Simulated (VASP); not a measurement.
# NaTe2 (P1) in VASP: single point with PBE

Aim: the single point of NaTe2 with PBE.

Everything below comes from runs of VASP 6.6.1. Logs are shortened: lines on timing, memory, paths and dates and some standing lists are left out, and cuts for length are marked.

## (1) The cell of the first run

The typed cell holds 6 atoms: a = 4.505 Å, b = 4.499 Å, c = 9.997 Å, α = 89.67°, β = 89.58°, γ = 87.94°.

## (2) Single point, PBE

INCAR

```
SYSTEM = NaTe2
PREC = Accurate ; ENCUT = 520
EDIFF = 1E-6 ; ISMEAR = 0
SIGMA = 0.2 ; LREAL = .FALSE.
LASPH = .TRUE. ; NELM = 80
ALGO = Normal ; ISIF = 2
LWAVE = .FALSE. ; LCHARG = .TRUE.
GGA = PE ; LELF = .TRUE.
LVHAR = .TRUE. ; NBANDS = 28
```

KPOINTS

```
Automatic mesh
0
G
  6 6 2
  0 0 0
```

POSCAR

```
NaTe2
1.0
    4.5047129354      0.0813292275      0.0163019624
    0.0808796369      4.4983669588      0.0126318566
    0.0361744491      0.0287130667      9.9965906178
Na Te
2 4
Direct
    0.0014258290     -0.0002760234      0.2499818009
   -0.0059239588      0.0025018727      0.7500288080
    0.5020878755     -0.0046740932     -0.0002988238
    0.4999155643      0.0035772875      0.5002767577
    0.0021763300      0.4962061514     -0.0002290109
    0.0003183600      0.5026648051      0.5002404681
```

Potentials or basis: VASP PAW PBE potentials, release 64 (Na_pv, Te).

Command:

```
$ cat potpaw_PBE.64/Na_pv/POTCAR potpaw_PBE.64/Te/POTCAR > POTCAR
$ mpirun -np 1 vasp_std > vasp.out
```

OUTCAR:

```text
SYSTEM = NaTe2
   PREC = Accurate
   ENCUT = 520
   EDIFF = 1E-6
   ISMEAR = 0
   LREAL = .FALSE.
   LASPH = .TRUE.
   NELM = 80
   ISIF = 2
   GGA = PE

 ion  position               nearest neighbor table
   1  0.001  1.000  0.250-
   2  0.994  0.003  0.750-
   3  0.502  0.995  1.000-   5 3.12   5 3.13   5 3.24   5 3.24
   4  0.500  0.004  0.500-   6 3.12   6 3.13   6 3.24   6 3.24
   5  0.002  0.496  1.000-   3 3.12   3 3.13   3 3.24   3 3.24
   6  0.000  0.503  0.500-   4 3.12   4 3.13   4 3.24   4 3.24

  Warning from LATTYP: Got some problem with cell dimensions!
  Tried to take original basis but could not verify dimensions!
  LATTYP: Found a triclinic cell.
 ALAT       =     4.5054765372
 B/A-ratio  =     1.3875208825
 C/A-ratio  =     2.2187880067
 COS(alpha) =     0.0011183765
 COS(beta)  =     0.0072880906
 COS(gamma) =     0.6947778559

  Lattice vectors:

 A1 = (  -4.5047129354,  -0.0813292275,  -0.0163019624)
 A2 = (  -4.4238332985,   4.4170377313,  -0.0036701058)
 A3 = (  -0.0361744491,  -0.0287130667,  -9.9965906178)

Analysis of symmetry for initial positions (statically):
=====================================================================
 Subroutine PRICEL returns:
 Original cell was already a primitive cell.

 Routine SETGRP: Setting up the symmetry group for a
 triclinic supercell.

 Subroutine GETGRP returns: Found  1 space group operations
 (whereof  1 operations were pure point group operations)
 out of a pool of  2 trial point group operations.

The static configuration has the point symmetry C_1 .

Analysis of symmetry for dynamics (positions and initial velocities):
=====================================================================
 Subroutine PRICEL returns:
 Original cell was already a primitive cell.

 Routine SETGRP: Setting up the symmetry group for a
 triclinic supercell.

 Subroutine GETGRP returns: Found  1 space group operations
 (whereof  1 operations were pure point group operations)
 out of a pool of  2 trial point group operations.

The dynamic configuration has the point symmetry C_1 .

 Subroutine INISYM returns: Found  1 space group operations
 (whereof  1 operations are pure point group operations),
 and found     1 'primitive' translations

----------------------------------------------------------------------------------------

                                     Primitive cell

  volume of cell :     202.4995

  direct lattice vectors                    reciprocal lattice vectors
     4.504712935  0.081329228  0.016301962     0.222064639 -0.003990448 -0.000792119
     0.080879637  4.498366959  0.012631857    -0.004012588  0.222376794 -0.000624209
     0.036174449  0.028713067  9.996590618    -0.000357062 -0.000274492  0.100036186

  length of vectors
     4.505476537  4.499111732  9.996697305     0.222101903  0.222413869  0.100037200

  position of ions in fractional coordinates (direct lattice)
     0.001425829  0.999723977  0.249981801
     0.994076041  0.002501873  0.750028808
     0.502087876  0.995325907  0.999701176
     0.499915564  0.003577288  0.500276758
     0.002176330  0.496206151  0.999770989
     0.000318360  0.502664805  0.500240468

  ion indices of the primitive-cell ions
   primitive index   ion index
                 1           1
                 2           2
                 3           3
                 4           4
                 5           5
                 6           6

----------------------------------------------------------------------------------------

 KPOINTS: Automatic mesh

Automatic generation of k-mesh.
 Grid dimensions read from file:
 generate k-points for:    6    6    2

 Generating k-lattice:

  Cartesian coordinates                     Fractional coordinates (reciprocal lattice)
     0.037010773 -0.000665075 -0.000132020     0.166666667 -0.000000000 -0.000000000
    -0.000668765  0.037062799 -0.000104035     0.000000000  0.166666667  0.000000000
    -0.000178531 -0.000137246  0.050018093     0.000000000  0.000000000  0.500000000

  Length of vectors
     0.037016984  0.037068978  0.050018600

  Shift w.r.t. Gamma in fractional coordinates (k-lattice)
     0.000000000  0.000000000  0.000000000

 Subroutine IBZKPT returns following result:
 ===========================================

 Found     40 irreducible k-points:

 Following reciprocal coordinates:
            Coordinates               Weight
  0.000000  0.000000  0.000000      1.000000
  0.166667 -0.000000 -0.000000      2.000000
  0.333333  0.000000 -0.000000      2.000000
  0.500000  0.000000 -0.000000      1.000000
  0.000000  0.166667 -0.000000      2.000000
  0.166667  0.166667  0.000000      2.000000
[... 16 lines left out ...]
  0.333333  0.000000  0.500000      2.000000
  0.500000 -0.000000  0.500000      1.000000
 [... further k-points ...]
   k-points           NKPTS =     40   k-points in BZ     NKDIM =     40   number of bands    NBANDS=     28
   number of dos      NEDOS =    301   number of ions     NIONS =      6
   total plane-waves  NPLWV = 103680
   dimension x,y,z NGX =    36 NGY =   36 NGZ =   80
   dimension x,y,z NGXF=    72 NGYF=   72 NGZF=  160
   ions per type =               2   4
   NGX,Y,Z   is equivalent  to a cutoff of  13.28, 13.30, 13.30 a.u.
   NGXF,Y,Z  is equivalent  to a cutoff of  26.57, 26.60, 26.61 a.u.
 SYSTEM =  NaTe2
   PREC   = accura    normal or accurate (medium, high low for compatibility)
   ISTART =      0    job   : 0-new  1-cont  2-samecut
   ICHARG =      2    charge: 1-file 2-atom 10-const
   ISPIN  =      1    spin polarized calculation?
   LNONCOLLINEAR =      F non collinear calculations
   LSORBIT =      F    spin-orbit coupling
   LASPH  =      T    aspherical Exc in radial PAW
   ENCUT  =  520.0 eV  38.22 Ry    6.18 a.u.   8.38  8.37 18.59*2*pi/ulx,y,z
   NELM   =     80;   NELMIN=  2; NELMDL= -5     # of ELM steps
   EDIFF  = 0.1E-05   stopping-criterion for ELM
   LREAL  =      F    real-space projection
   EDIFFG = 0.1E-04   stopping-criterion for IOM
   NSW    =      0    number of steps for IOM
   IBRION =     -1    ionic relax: 0-MD 1-quasi-New 2-CG
   NFREE  =      0    steps in history (QN), initial steepest desc. (CG)
   ISIF   =      2    stress and relaxation
   ISYM   =      2    0-nonsym 1-usesym 2-fastsym
   POTIM  = 0.5000    time-step for ionic-motion
   TEBEG  =    0.0;   TEEND  =   0.0 temperature during run
   PSTRESS=    0.0 pullay stress
   NELECT =      38.0000    total number of electrons
   NUPDOWN=      -1.0000    fix difference up-down
   EMIN   =  10.00;   EMAX   =-10.00  energy-range for DOS
   EFERMI =   0.00;   METHOD = LEGACY
   ISMEAR =     0;   SIGMA  =   0.20  broadening in eV -4-tet -1-fermi 0-gaus
   EFERMI_NEDOS =   21; number of points for ismear=-14 and -15
   IALGO  =     38    algorithm
   IMIX   =      4    mixing-type and parameters
     AMIX     =   0.40;   BMIX     =  1.00
     AMIX_MAG =   1.60;   BMIX_MAG =  1.00
  volume/ion in A,a.u.               =      33.75       227.76
  Fermi-wavevector in a.u.,A,eV,Ry     =   0.937263  1.771170 11.952196  0.878462
  Thomas-Fermi vector in A             =   2.064356
   LORBIT       =      0    0 simple, 1 ext, 2 COOP (PROOUT), +10 PAW based schemes
   GGA     = PE    functional components
   LHFCALC =     F    Hartree Fock is set to
   AEXX    =    0.0000 exact exchange contribution
   IVDW    =     0    specifies the selected vdW correction
   LEPSILON=     F    determine dielectric tensor
   LRPA    =     F    only Hartree local field effects (RPA)
 non-spin polarized calculation
 Gauss-broadening in eV      SIGMA  =   0.20
  energy-cutoff  :      520.00
  volume of cell :      202.50
 maximum number of plane-waves:      5472
 NGX is ok and might be reduce to    36

 number of electron      37.9999983 magnetization

 Free energy of the ion-electron system (eV)
  ---------------------------------------------------
  ext. energy  EPLUGINS =         0.00000000
  ---------------------------------------------------
  free energy    TOTEN  =       -17.95691638 eV

  energy without entropy =      -17.92170013  energy(sigma->0) =      -17.93930826

 E-fermi :   3.6875     XC(G=0):  -8.1184

 val. band max:        3.6769777964   @ k =   0.1667   0.1667   0.0000
 cond. band min:       3.7783053906   @ k =  -0.0000   0.0000   0.5000
 fundamental gap:      0.1013275942
 Fermi energy:         3.6874933964

 k-point     1 :       0.0000    0.0000    0.0000
  band No.  band energies     occupation
      1     -20.5695      2.00000
      2     -20.5685      2.00000
      3     -20.5679      2.00000
      4     -20.5606      2.00000
      5     -20.5603      2.00000
      6     -20.5593      2.00000
[... 20 lines left out ...]
     27       8.8793      0.00000
     28       9.5534      0.00000

 k-point     2 :       0.1667   -0.0000   -0.0000
  band No.  band energies     occupation
      1     -20.5697      2.00000
      2     -20.5688      2.00000
      3     -20.5679      2.00000
      4     -20.5609      2.00000
      5     -20.5603      2.00000
      6     -20.5594      2.00000
[... 20 lines left out ...]
     27       8.9875      0.00000
     28       9.6404      0.00000

 k-point     3 :       0.3333    0.0000   -0.0000
  band No.  band energies     occupation
      1     -20.5707      2.00000
      2     -20.5689      2.00000
      3     -20.5677      2.00000
      4     -20.5620      2.00000
      5     -20.5601      2.00000
      6     -20.5595      2.00000
[... 20 lines left out ...]
     27       9.3333      0.00000
     28       9.5135      0.00000

 k-point     4 :       0.5000    0.0000   -0.0000
  band No.  band energies     occupation
      1     -20.5712      2.00000
      2     -20.5688      2.00000
      3     -20.5677      2.00000
      4     -20.5626      2.00000
      5     -20.5600      2.00000
      6     -20.5594      2.00000
[... 578 lines left out ...]
     27       9.1424      0.00000
     28       9.1640      0.00000

 k-point    23 :       0.3333    0.0000    0.5000
  band No.  band energies     occupation
      1     -20.5707      2.00000
      2     -20.5688      2.00000
      3     -20.5677      2.00000
      4     -20.5620      2.00000
      5     -20.5601      2.00000
      6     -20.5595      2.00000
[... 20 lines left out ...]
     27       9.3966      0.00000
     28       9.4076      0.00000

 k-point    24 :       0.5000   -0.0000    0.5000
  band No.  band energies     occupation
      1     -20.5712      2.00000
      2     -20.5688      2.00000
      3     -20.5676      2.00000
      4     -20.5626      2.00000
      5     -20.5600      2.00000
      6     -20.5595      2.00000
[... 20 lines left out ...]
     27      10.3793      0.00000
     28      10.3905      0.00000

 [... further k-points ...]
[... 5 lines left out ...]
  --------------------------------------------------------------------------------------
  -------------------------------------------------------------------------------------
  Total       -0.0291937     -0.0006561     -0.1744736     -0.0443652     -0.0314724     -0.0393193
  in kB       -0.2309807     -0.0051909     -1.3804367     -0.3510181     -0.2490098     -0.3110949
  external PRESSURE =      -0.5388694 kB  Pullay stress =       0.0000000 kB

 VOLUME and BASIS-vectors are now :
 -----------------------------------------------------------------------------
  energy-cutoff  :      520.00
  volume of cell :      202.50
      direct lattice vectors                 reciprocal lattice vectors
     4.504712935  0.081329228  0.016301962     0.222064639 -0.003990448 -0.000792119
     0.080879637  4.498366959  0.012631857    -0.004012588  0.222376794 -0.000624209
     0.036174449  0.028713067  9.996590618    -0.000357062 -0.000274492  0.100036186

 POSITION                                       TOTAL-FORCE (eV/Angst)
 -----------------------------------------------------------------------------------
      0.09632      4.50442      2.51162        -0.001109     -0.000635      0.000464
      4.50536      0.11364      7.51397         0.014473     -0.005265     -0.001963
      2.37843      4.54688     10.01436        -0.011045      0.010235      0.006466
      2.27036      0.07111      5.00926         0.000366     -0.014256     -0.004581
      0.08610      2.26100     10.00060         0.002702     -0.002481      0.003147
      0.06019      2.27556      5.00705        -0.005386      0.012402     -0.003534
 -----------------------------------------------------------------------------------
    total drift:                                0.000157      0.000496      0.000110

  FREE ENERGIE OF THE ION-ELECTRON SYSTEM (eV)
  ---------------------------------------------------
  free  energy   TOTEN  =       -17.9569163831 eV

  energy  without entropy=      -17.9217001300  energy(sigma->0) =      -17.93930826
```

Run time: 1.8 min. Hardware: 1 thread of Intel Xeon 6975P-C (Granite Rapids), shared host; peak memory 0.4 GiB.

Results:

```yaml
Free_energy: -17.9569 eV
Pressure: -0.1 GPa
Largest_force: 0.016 eV/Å
Band_gap_on_the_k_mesh: zero (bands 19 and 20 overlap by 4.17 eV)
```

Forces in eV/Å, atoms in the order of the input:
```
Na  -0.001 -0.001  0.000
Na   0.014 -0.005 -0.002
Te  -0.011  0.010  0.006
Te   0.000 -0.014 -0.005
Te   0.003 -0.002  0.003
Te  -0.005  0.012 -0.004
```

Caveat: spin-orbit coupling is left out, which moves the levels of the heavy elements.

The gap in the log of VASP goes by the Fermi energy; the results here count the filled bands.